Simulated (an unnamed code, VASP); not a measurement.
**MnAs: VASP beside the unnamed code**

Contents of INCAR:

```
  PREC = Accurate
  ENCUT = 520
  EDIFF = 1E-6
  ISMEAR = 0
  SIGMA = 0.05
  LREAL = False
  LASPH = True
  NELM = 150
  ALGO = Normal
  ISIF = 2
  LWAVE = False
  LCHARG = False
  ISPIN = 2
  MAGMOM = 3.5 3.5 0 0
  LORBIT = 11
  LMAXMIX = 4
  GGA = RE
  NBANDS = 30
```

The input KPOINTS:

```
regular mesh
0
Gamma
  10 10 6
```

The input POSCAR:

```
MnAs
1.0
    3.6484258572      0.0000000000      0.0000000000
   -1.8242129286      3.1596294762      0.0000000000
    0.0000000000      0.0000000000      5.4961651978
Mn As
2 2
Direct
    0.0000000000      0.0000000000      0.0000000000
    0.0000000000      0.0000000000      0.5000000000
    0.3333333333      0.6666666667      0.2500000000
    0.6666666667      0.3333333333      0.7500000000
```

Input for the unnamed code:

```yaml
crystal:
  lattice:
    - [3.648425857224, 0.0, 0.0]
    - [-1.824212928612, 3.15962947618, 0.0]
    - [0.0, 0.0, 5.4961651978]
  atoms:
    - { symbol: Mn, position: [0.0, 0.0, 0.0], spin: 3.5 }
    - { symbol: Mn, position: [0.0, 0.0, 0.5], spin: 3.5 }
    - { symbol: As, position: [0.3333333333333, 0.6666666666667, 0.25] }
    - { symbol: As, position: [0.6666666666667, 0.3333333333333, 0.75] }
basis:
  ecutwfc: 420
  ecutrho_ratio: 4
kpoints:
  mp_grid: { grid: [10, 10, 6] }
hamiltonian:
  xc: revpbe
scf:
  occupations: { method: gaussian, width: 0.05 }
  mixing: { algorithm: msr1, beta: 0.7, ndim: 4 }
  algorithm: direct_min
output:
  forces: true
  stress: true
  write_density: true
  write_potential: true
  elf: true
  volumetric_format: npy
magnetization:
  spin_polarized: true
```

Alike in both runs: task single point; functional revPBE; k mesh 10 × 10 × 6; occupations gaussian, width 0.05 eV; collinear spin.

|  | VASP | unnamed code |
| --- | --- | --- |
| version | VASP 6.6.1 | unnamed code |
| potentials or method | VASP PAW PBE potentials, release 64 (Mn_pv, As) | scalar-relativistic, plane waves, PAW |
| plane-wave cutoff (eV) | 520 | 420 |
| valence electrons in the cell | 36 | 60 |

|  | VASP | unnamed code | unnamed code less VASP |
| --- | --- | --- | --- |
| gap on the k mesh at the Fermi level (eV) | none | none | - |
| pressure (GPa) | 3.0 | 2.9 | -0.13 |
| traceless stress, the component that is largest in VASP (GPa) | 0.08 | 0.06 | -0.024 |
| net moment per atom (μB) | 1.42 | 1.42 | +0.001 |
| size of the moment on the site where the two differ most (μB) | 2.92 | 2.86 | -0.060 |

VASP's potentials were made for PBE, not for revPBE. Site moments also hang on the region over which each program counts them. A gap of «none» marks a metal or a gap that the smearing closes. VASP's potentials hold 36 valence electrons a cell and the unnamed code's 60, so a difference there can come from the potentials and not from the codes.

Run times:

- unnamed code: 38 s of wall time on 4 threads of an Arm Neoverse V2, started by `dft run input.yaml --threads 4 --pin off --max-ram 7168MiB --backend cpu --events-out ev --progress --plain --runs-dir out`.

Each run was timed once on a host shared with other jobs, which can slow it. A run may also have computed things that aren't shown. The unnamed code was a development build. These times show the scale of the cost.
